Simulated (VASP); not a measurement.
A run of VASP 6.6.1:

File INCAR:

```
SYSTEM = BiTe3
PREC = Accurate
ENCUT = 520
EDIFF = 1E-6
ISMEAR = 0
SIGMA = 0.05
LREAL = .False.
LASPH = .True.
NELM = 100
ALGO = Normal
ISIF = 2
LWAVE = .False.
LCHARG = .False.
GGA = PE
NBANDS = 24
```

Contents of KPOINTS:

```
regular mesh
0
Gamma
  6 6 6
  0 0 0
```

The input POSCAR:

```
BiTe3
1.0
    6.0103654336     -0.0334114472     -0.0214105939
   -0.0334114472      6.1154439300     -0.0269145247
   -0.0214105939     -0.0269145247      6.0639741146
Bi Te
1 3
Direct
   -0.0033910273      0.0043321991     -0.0018216964
    0.4950127482     -0.0147012100     -0.0151938857
    0.0125452977      0.0036988383      0.5080005471
   -0.0041670186      0.5066701726      0.0090150350
```

Potentials or basis: VASP PAW PBE potentials, release 64 (Bi_d, Te).

Run with:

```bash
$ cat potpaw_PBE.64/Bi_d/POTCAR potpaw_PBE.64/Te/POTCAR > POTCAR
$ mpirun -np 1 vasp_std > vasp.out
```

Hardware: 1 thread of Intel(R) Xeon(R) Platinum 8488C (Sapphire Rapids), on a shared host.

Task: How long does it take, and how much memory?

Result: Wall time 5.4 min on 1 thread of Intel(R) Xeon(R) Platinum 8488C (Sapphire Rapids), on a shared host, peak memory 0.7 GiB. Counts: scf iterations 15, k points 112.
